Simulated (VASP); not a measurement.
A run of VASP 6.6.1 is set up as follows.

INCAR

```
PREC     = Accurate       # precision mode
ENCUT    = 520            # plane-wave cutoff, eV
EDIFF    = 1E-6           # SCF threshold, eV
ISMEAR   = 0              # smearing method
SIGMA    = 0.01           # smearing width, eV
LREAL    = F              # projectors in reciprocal space
LASPH    = T              # aspherical terms in the spheres
NELM     = 60             # most SCF steps
ALGO     = Normal         # electronic algorithm
ISIF     = 2              # what is computed and relaxed
LWAVE    = F              # write WAVECAR
LCHARG   = F              # write CHGCAR
GGA      = PS             # functional
NBANDS   = 20             # bands
```

KPOINTS

```
Automatic mesh
0
Gamma
  12 12 1
```

Contents of POSCAR:

```
MoS2
1.0
    3.1248195005      0.0000000000      0.0000000000
   -1.5624097502      2.7061730697      0.0000000000
    0.0000000000      0.0000000000     18.1200000000
S Mo
2 1
Direct
    0.3333333333      0.6666666667      0.4136931455
    0.3333333333      0.6666666667      0.5863068545
    0.6666666667      0.3333333333      0.5000000000
```

Potentials or basis: VASP PAW PBE potentials, release 64 (S, Mo_sv).

Launch:

```console
$ cat potpaw_PBE.64/S/POTCAR potpaw_PBE.64/Mo_sv/POTCAR > POTCAR
$ mpirun -np 1 vasp_std > vasp.out
```

(1) Estimate the band gap on the k mesh.

Results:

(1) 1.87 eV.

Run time: the PBEsol single point behind this (3 atoms in its input) needed 2.9 min of wall time on one MPI rank of Intel Xeon 8259CL. The host was shared with other jobs, which can slow a run.
